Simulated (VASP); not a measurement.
Input of a VASP 6.6.1 run:

INCAR

```
ALGO = Normal
EDIFF = 1E-6
ENCUT = 600
GGA = PE
GGA_COMPAT = F
ISIF = 2
ISMEAR = 0
LASPH = T
LCHARG = F
LMAXMIX = 6
LREAL = F
LWAVE = F
NBANDS = 38
NELM = 200
PREC = Accurate
SIGMA = 0.15
```

KPOINTS

```
k-points
0
Gamma
  3 2 2
```

POSCAR

```
La2ZrO4
1.0
    3.6031638517      0.0000000000      0.0000000000
    0.0000000000      5.2292513413      3.0279059362
    0.0000000000     -5.2292513413      3.0279059362
La Zr O
2 1 4
Direct
    0.5000000000      0.5051104594      0.8277986467
    0.5000000000      0.8277986467      0.5051104594
    0.0000000000      0.2323084108      0.2323084108
    0.0000000000      0.5170023282      0.1209598527
    0.5000000000      0.3989534101      0.3989534101
    0.5000000000     -0.0321331280     -0.0321331280
    0.0000000000      0.1209598527      0.5170023282
```

Potentials or basis: VASP PAW PBE potentials, release 64 (La, Zr_sv, O).

Command:

```console
$ cat potpaw_PBE.64/La/POTCAR potpaw_PBE.64/Zr_sv/POTCAR potpaw_PBE.64/O/POTCAR > POTCAR
$ mpirun -np 1 vasp_std > vasp.out
```

Problem. Predict the pressure.

Solution. 0.1 GPa.

Problem. What does it give for the band gap on the k mesh?

Solution. 0.16 eV (least direct gap 0.68 eV).

Problem. Predict the largest force.

Solution. 0.087 eV/Å.

Stress tensor (GPa, compression positive):
```
 0.49  0.00  0.00
 0.00  0.28  0.00
 0.00  0.00 -0.51
```

Caveat: the k points lie up to 0.60 Å⁻¹ apart; spin-orbit coupling is left out, which moves the levels of the heavy elements. A k mesh can miss the band edges.

Time and hardware: the PBE single point behind this (7 atoms in its input) needed 99 s (wall time) on one MPI rank of Intel Xeon 8481C. The host was shared with other jobs.
